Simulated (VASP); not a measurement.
Here is a VASP 6.6.1 calculation.

INCAR

```
SYSTEM = CmP
PREC = Accurate
ENCUT = 520
EDIFF = 1E-7
ISMEAR = 0
SIGMA = 0.05
LREAL = .False.
LASPH = .True.
NELM = 150
ALGO = Normal
ISIF = 2
LWAVE = .False.
LCHARG = .False.
ISPIN = 2
MAGMOM = 7 7 0 0
LORBIT = 11
LMAXMIX = 6
GGA = PS
NBANDS = 35
```

File KPOINTS:

```
regular mesh
0
Gamma
  4 4 4
  0 0 0
```

The input POSCAR:

```
CmP
1.0
    4.9907895412      0.0000000000      0.0000000000
    0.0000000000      4.9907895412      0.0000000000
    0.0000000000      0.0000000000      6.2135446744
Cm P
2 2
Direct
    0.0000000000      0.5000000000      0.0000000000
    0.5000000000      0.0000000000      0.5000000000
    0.0000000000      0.0000000000      0.2500000000
    0.0000000000      0.0000000000      0.7500000000
```

Potentials or basis: VASP PAW PBE potentials, release 64 (Cm, P).

Command:

```bash
$ cat potpaw_PBE.64/Cm/POTCAR potpaw_PBE.64/P/POTCAR > POTCAR
$ mpirun -np 1 vasp_std > vasp.out
```

Problem. Estimate the pressure.

Solution. -7.7 GPa.

Problem. Predict the net moment.

Solution. 14.63 μB per cell.

Stress tensor (GPa, compression positive):
```
-7.91  0.00  0.00
 0.00 -7.91  0.00
 0.00  0.00 -7.42
```

Caveat: the magnetic or orbital state may not be the lowest; the cell stands under tension; the PAW data sets were made with another functional, which shifts forces and pressure a little.

Run time: the PBEsol single point behind this (4 atoms in its input) took 15 min of wall time on one MPI rank of Intel Xeon Platinum 8488C (Sapphire Rapids). The host was shared, so the time is rough.
